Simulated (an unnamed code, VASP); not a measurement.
## One calculation of Cd3HgTe4, two programs

File INCAR:

```
PREC     = Accurate       # precision mode
ENCUT    = 520            # plane-wave cutoff, eV
EDIFF    = 1E-6           # SCF threshold, eV
ISMEAR   = 0              # smearing method
SIGMA    = 0.1            # smearing width, eV
LREAL    = False          # projectors in reciprocal space
LASPH    = True           # aspherical terms in the spheres
NELM     = 80             # most SCF steps
ALGO     = Normal         # electronic algorithm
ISIF     = 2              # what is computed and relaxed
LWAVE    = False          # write WAVECAR
LCHARG   = False          # write CHGCAR
GGA      = PE             # functional
NBANDS   = 46             # bands
```

The input KPOINTS:

```
regular mesh
0
Gamma
  4 4 4
```

Contents of POSCAR:

```
Cd3HgTe4
1.0
    6.6293392000      0.0000000000      0.0000000000
    0.0000000000      6.6293392000      0.0000000000
    0.0000000000      0.0000000000      6.6293392000
Cd Hg Te
3 1 4
Direct
    0.0000000000      0.5000000000      0.5000000000
    0.5000000000      0.0000000000      0.5000000000
    0.5000000000      0.5000000000      0.0000000000
    0.0000000000      0.0000000000      0.0000000000
    0.7490520000      0.7490520000      0.2509480000
    0.7490520000      0.2509480000      0.7490520000
    0.2509480000      0.7490520000      0.7490520000
    0.2509480000      0.2509480000      0.2509480000
```

Input for the unnamed code:

```yaml
crystal:
  lattice:
    - [6.6293392, 0.0, 0.0]
    - [0.0, 6.6293392, 0.0]
    - [0.0, 0.0, 6.6293392]
  atoms:
    - { symbol: Cd, position: [0.0, 0.5, 0.5] }
    - { symbol: Cd, position: [0.5, 0.0, 0.5] }
    - { symbol: Cd, position: [0.5, 0.5, 0.0] }
    - { symbol: Hg, position: [0.0, 0.0, 0.0] }
    - { symbol: Te, position: [0.749052, 0.749052, 0.250948] }
    - { symbol: Te, position: [0.749052, 0.250948, 0.749052] }
    - { symbol: Te, position: [0.250948, 0.749052, 0.749052] }
    - { symbol: Te, position: [0.250948, 0.250948, 0.250948] }
basis:
  ecutwfc: 420
kpoints:
  mp_grid: { grid: [4, 4, 4] }
hamiltonian:
  xc: pbe
scf:
  occupations: { method: gaussian, width: 0.1 }
  lower_state_search: "off"
output:
  forces: true
  stress: true
  eigenvalues: true
```

Alike in both runs: task single point; functional PBE; k mesh 4 × 4 × 4; occupations gaussian, width 0.1 eV; no spin polarisation.

|  | VASP | unnamed code |
| --- | --- | --- |
| version | VASP 6.6.1 | unnamed code |
| potentials or method | VASP PAW PBE potentials, release 64 (Cd, Hg, Te) | scalar-relativistic, plane waves, PAW |
| plane-wave cutoff (eV) | 520 | 420 |
| valence electrons in the cell | 72 | 144 |

```tsv
	VASP	unnamed code	unnamed code less VASP
gap on the k mesh at the Fermi level (eV)	0.18	0.18	+0.004
least direct gap on the mesh (eV)	0.18	0.18	+0.004
pressure (GPa)	0.0	0.0	-0.09
```

With one functional, cell and mesh, what is left measures potentials, basis and numerics. VASP's potentials hold 72 valence electrons a cell and the unnamed code's 144, so a difference there can come from the potentials and not from the codes.

Neither program's run includes spin-orbit coupling.

How long it took:

- unnamed code: 2.7 s of wall time on 4 threads of an AMD EPYC 9R45 (Zen 5), started by `dft run input.yaml --threads 4 --pin off --max-ram 8192MiB --backend cpu --events-out ev --progress --plain --runs-dir out`.

Each run was timed once on a shared host, so it is rough. A run may also have computed things that aren't shown. The unnamed code was a development build.
